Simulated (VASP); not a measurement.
Runs of VASP 6.6.1 on As. The structure is that of space group R-3m (No. 166), or close to it. The cells are those of the table. 

```csv
potentials or basis,cell,cutoff (eV),gap on the mesh (eV),pressure (GPa),largest force (eV/Å)
"VASP PAW PBE potentials, release 64 (As)","a = 4.117 Å, angles 52.6°, 2 atoms",520,none,5.2,0.55
"VASP PAW PBE potentials, release 64 (As)","a = 4.072 Å, angles 53.2°, 2 atoms",520,none,(b),0.68
"VASP PAW PBE potentials, release 64 (As_d)","a = 4.124 Å, angles 55.1°, 2 atoms",510,none,(a),0.02
"VASP PAW PBE potentials, release 64 (As)","a = 4.045 Å, angles 54.5°, 2 atoms",520,none,4.6,0.56
"VASP PAW PBE potentials, release 64 (As_d)","a = 4.151 Å, angles 53.9°, 2 atoms",510,none,-0.6,0.03
```

Alike in all rows: task single point; level PBEsol; no spin polarisation; k mesh 18 × 18 × 18; smearing gaussian 0.15 eV.

Question: Estimate the missing entries.

Answer: (a) -2.0; (b) 6.6.

Caveats: the PAW data sets were made with another functional, which shifts forces and pressure a little; the cell stands under pressure (at least some runs).

A k mesh can miss the band edges, and the runs leave out spin-orbit coupling on As.

A gap of «none» marks levels without a gap at the run's occupations.

The runs don't all hold the same shells in valence.

Timing: 5 timed runs behind this (PBEsol single point; inputs of 2 atoms) took 76 s to 6 min of wall time each (median 1.7 min), on one MPI rank of Intel Xeon 6975P-C (Granite Rapids) or Intel Xeon Platinum 8259CL (Skylake/Cascade Lake). Launch command: `mpirun -np 1 vasp_std > vasp.out`. The hosts were shared, so the times are rough.
